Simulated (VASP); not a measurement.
Input of a VASP 6.6.1 run:

The input INCAR:

```
  ALGO = Normal
  EDIFF = 1E-6
  ENCUT = 500
  GGA = PE
  GGA_COMPAT = False
  ISIF = 2
  ISMEAR = 0
  LASPH = True
  LCHARG = False
  LREAL = False
  LWAVE = False
  NBANDS = 16
  NELM = 120
  PREC = Accurate
  SIGMA = 0.01
```

KPOINTS

```
k-points
0
Gamma
  4 4 4
```

POSCAR

```
AlBP2
1.0
    1.7646833262      1.0188403934      5.9504098107
   -1.7646833262      1.0188403934      5.9504098107
    0.0000000000     -2.0376807868      5.9504098107
B Al P
1 1 2
Direct
    0.9979405364     -0.0020594636     -0.0020594636
    0.4987257358      0.4987257358      0.4987257358
    0.3659441995      0.3659441995      0.3659441995
    0.8873895281      0.8873895281      0.8873895281
```

Potentials or basis: VASP PAW PBE potentials, release 64 (B, Al, P).

Run with:

```console
$ cat potpaw_PBE.64/B/POTCAR potpaw_PBE.64/Al/POTCAR potpaw_PBE.64/P/POTCAR > POTCAR
$ mpirun -np 1 vasp_std > vasp.out
```

Question: Estimate the largest force.

Answer: 0.165 eV/Å.

Question: What does it give for the band gap on the k mesh?

Answer: 0.74 eV (least direct gap 1.50 eV).

Question: Estimate the pressure.

Answer: 1.4 GPa.

Forces on the atoms (eV/Å):
```
B    0.000  0.000  0.059
Al   0.000  0.000 -0.039
P    0.000  0.000 -0.165
P    0.000  0.000  0.145
```

Caveat: the k points lie up to 0.52 Å⁻¹ apart; semilocal functionals underestimate gaps, and a narrow one can read as zero. A k mesh can miss the band edges.

Time and hardware: the PBE single point behind this (4 atoms in its input) took 67 s of wall time on one MPI rank of Intel Xeon 8259CL. The host was shared with other jobs, which can slow a run.
